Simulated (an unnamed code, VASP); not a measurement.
**Two plane-wave programs on Te2Pt**

```
CELL_PARAMETERS angstrom
4.01800 0.00000 0.00000
-2.00900 3.47969 5.21200
0.00000 0.00000 10.42400
ATOMIC_POSITIONS crystal
Te 0.33333 0.66667 0.79167
Te 0.66667 0.33333 0.20833
Te 0.33333 0.66667 0.29167
Te 0.66667 0.33333 0.70833
Pt 0.00000 0.00000 0.00000
Pt 0.00000 0.00000 0.50000
```

Alike in both runs: task single point; functional PBEsol; k mesh 6 × 6 × 6; occupations gaussian, width 0.05 eV; collinear spin; Hubbard terms Pt d U = 5.0 eV.

|  | VASP | unnamed code |
| --- | --- | --- |
| version | VASP 6.6.1 | unnamed code |
| potentials or method | VASP PAW PBE potentials, release 64 (Te, Pt), cutoff 500 eV | scalar-relativistic, plane waves, PAW |
| valence electrons in the cell | 44 | 100 |

The unnamed code gave:

```
gap on the k mesh at the Fermi level (eV) : none
pressure (GPa)                            : 3.5
rms of the force components (eV/Å)        : 0.342
net moment per atom (μB)                  : 0.00
```

**Question.** Which values does VASP return?

**Answer.** gap on the k mesh at the Fermi level (eV): none; pressure (GPa): 0.4; rms of the force components (eV/Å): 0.181; net moment per atom (μB): 0.00.

VASP's potentials were made for PBE, not for PBEsol. The programs project onto different local orbitals, so the same U acts differently, and such runs can settle in different states. A gap of «none» marks a metal or a gap that the smearing closes. VASP's potentials hold 44 valence electrons a cell and the unnamed code's 100, so a difference there can come from the potentials and not from the codes. The unnamed code's warnings: filled band counts differ across k points, seeded moment not kept.

Neither program's run includes spin-orbit coupling.

Time and hardware:

|  | VASP | unnamed code |
| --- | --- | --- |
| wall time | not given | 38 s |
| run on | 1 core | 4 threads |
| processor | AMD EPYC 9R45 (Zen 5) | Arm Neoverse V1 |
| launch command | `mpirun -np 1 vasp_std > vasp.out` | `dft run input.yaml --threads 4 --pin off --max-ram 6144MiB --backend cpu --events-out ev --progress --plain --runs-dir out` |

Each run was timed once on a shared host, so it is rough. A time includes anything else that the run computed. The unnamed code was a development build. These times show the scale of the cost.
